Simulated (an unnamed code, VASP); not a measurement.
# LiHF2: VASP beside the unnamed code

File POSCAR:

```
LiHF2
1.0
    2.5474960000     -1.5348990000      0.0000000000
    2.5474960000      1.5348990000      0.0000000000
   -2.5269440000      0.0000000000      4.2015200000
Li H F
1 1 2
Direct
    0.0000000000      0.0000000000      0.0000000000
    0.0000000000      0.0000000000      0.5000000000
    0.2098030000      0.2098030000      0.7507020000
    0.8000105581      0.8000105581      0.2492980000
```

File INCAR.step1:

```
SYSTEM = LiHF2
PREC = Accurate ; ENCUT = 830
ISMEAR = 0 ; SIGMA = 0.01
LREAL = .False. ; LASPH = .True.
NELM = 120 ; NBANDS = 17
GGA = PE ; ALGO = Normal
EDIFF = 1E-5 ; LWAVE = .True.
LCHARG = .False. ; GGA_COMPAT = .False.
```

The input INCAR.step2:

```
SYSTEM = LiHF2
PREC = Accurate ; ENCUT = 830
EDIFF = 1E-6 ; ISMEAR = 0
SIGMA = 0.01 ; LREAL = .False.
LASPH = .True. ; NELM = 120
ALGO = Normal ; ISIF = 2
LWAVE = .False. ; LCHARG = .True.
METAGGA = R2SCAN ; LMIXTAU = .True.
LELF = .True. ; LVHAR = .True.
NBANDS = 17 ; ISTART = 1
GGA_COMPAT = .False.
```

The input KPOINTS:

```
Automatic mesh
0
Gamma
  4 4 3
  0 0 0
```

Input for the unnamed code:

```yaml
crystal:
  lattice:
    - [2.547496, -1.534899, 0.0]
    - [2.547496, 1.534899, 0.0]
    - [-2.526944, 0.0, 4.20152]
  atoms:
    - { symbol: Li, position: [0.0, 0.0, 0.0] }
    - { symbol: H, position: [0.0, 0.0, 0.5] }
    - { symbol: F, position: [0.209803, 0.209803, 0.750702] }
    - { symbol: F, position: [0.8000105580978342, 0.8000105580978342, 0.249298] }
basis:
  ecutwfc: 630.0
kpoints:
  mp_grid:
    grid: [4, 4, 3]
hamiltonian:
  xc: r2scan
scf:
  algorithm: density_mixing
  convergence:
    dr2_threshold: 1.0e-05
  occupations:
    method: fixed
output:
  forces: true
```

Alike in both runs: task single point; functional r2SCAN; k mesh 4 × 4 × 3; no spin polarisation.

```csv
,VASP,unnamed code
version,VASP 6.6.1,unnamed code
potentials or method,"VASP PAW PBE potentials, release 64 (Li_sv, H, F), cutoff 830 eV","plane waves, PAW"
occupations,"gaussian, width 0.01 eV",fixed
valence electrons in the cell,18,18
```

VASP gave:

```
rms of the force components (eV/Å) : 0.127
```

Question: Estimate the unnamed code's values.

Answer: rms of the force components (eV/Å): 0.090.

VASP's potentials were made for PBE, not for r2SCAN. Atom by atom the forces differ by 0.042 eV/Å (rms over components). The unnamed code's warnings: force scf threshold loose.

The k mesh is coarse, so the values compare programs but aren't converged.
